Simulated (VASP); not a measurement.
# Co: single point with PBE

Co:

```
CELL_PARAMETERS angstrom
2.04376 0.00000 0.00000
-1.02188 1.76995 0.00000
0.00000 0.00000 3.31342
ATOMIC_POSITIONS crystal
Co 0.33333 0.66667 0.25000
Co 0.66667 0.33333 0.75000
```

- Program: VASP 6.6.1
- Task: single point
- Functional: PBE
- Potentials or basis: VASP PAW PBE potentials, release 64 (Co)
- Cutoff: 520 eV
- k mesh: 17 × 17 × 10
- Occupations: fermi-dirac, width 0.05 eV
- Spin: no spin polarisation

* Pressure: 482.2 GPa
* Band gap on the k mesh: zero (bands 9 and 10 overlap by 3.35 eV)

Stress tensor (GPa, compression positive):
```
482.43   0.00   0.00
  0.00 482.43   0.00
  0.00   0.00 481.86
```

Levels at points of the mesh, in eV from the Fermi level:
| k point | band 6 | band 7 | band 8 | band 9 | band 10 | band 11 | band 12 | band 13 |
| --- | --- | --- | --- | --- | --- | --- | --- | --- |
| (0.00, 0.00, 0.00) | -3.49 | -3.49 | -2.57 | -2.57 | -0.32 | 0.14 | 0.14 | 13.56 |
| (0.00, 0.00, 0.50) | -4.48 | -4.48 | -4.48 | -0.56 | -0.56 | -0.56 | -0.56 | 22.44 |

It took 27 s on 1 thread of Intel(R) Xeon(R) Platinum 8488C (Sapphire Rapids), on a shared host, peak memory 0.15 GiB.

Caveat: the cell stands under pressure; the run has no spin polarisation. Spin polarisation is off, so any magnetic state and its effect on volume and gap are missing.
